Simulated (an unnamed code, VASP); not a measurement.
# Ta3Sb: VASP beside the unnamed code

```
Ta Sb
1.0
     5.26500    0.00000    0.00000
     0.00000    5.26500    0.00000
     0.00000    0.00000    5.26500
Ta Sb
6 2
Direct
  0.25000 0.00000 0.50000
  0.50000 0.75000 0.00000
  0.75000 0.00000 0.50000
  0.50000 0.25000 0.00000
  0.00000 0.50000 0.75000
  0.00000 0.50000 0.25000
  0.00000 0.00000 0.00000
  0.50000 0.50000 0.50000
```

Alike in both runs: task relaxation of cell and atoms; functional LDA; k mesh 8 × 8 × 8; occupations gaussian, width 0.1 eV; no spin polarisation.

|  | VASP | unnamed code |
| --- | --- | --- |
| version | VASP 6.6.1 | unnamed code |
| potentials or method | VASP PAW LDA potentials, release 64 (Ta_pv, Sb) | scalar-relativistic, plane waves, PAW |
| plane-wave cutoff (eV) | 600 | 420 |
| valence electrons in the cell | 76 | 108 |

```csv
,VASP,unnamed code,unnamed code less VASP
"gap on the k mesh at the Fermi level, each at its own relaxed structure (eV)",none,none,-
relaxed volume (Å³/atom),17.67,17.58,-0.087
relaxed length of the cell vector where the two differ most in proportion (Å),5.209,5.201,-0.0086
```

LDA's correlation is that of Perdew and Zunger in VASP and of Perdew and Wang (1992) in the unnamed code. A gap of «none» marks a metal or a gap that the smearing closes. VASP's potentials hold 76 valence electrons a cell and the unnamed code's 108, so a difference there can come from the potentials and not from the codes.

Spin-orbit coupling is off throughout.

Run times:

|  | VASP | unnamed code |
| --- | --- | --- |
| wall time | not given | 19 s |
| run on | 1 core | 2 threads |
| processor | Intel Xeon 6975P-C (Granite Rapids) | AMD EPYC 9R45 (Zen 5) |
| launch command | `mpirun -np 1 vasp_std > vasp.out` | `dft run input.yaml --threads 2 --pin off --max-ram 6144MiB --backend cpu --events-out ev --progress --plain --runs-dir out` |

Each run was timed once on a host shared with other jobs, which can slow it. The unnamed code's time covers its whole relaxation, of 5 steps. The unnamed code was a development build.
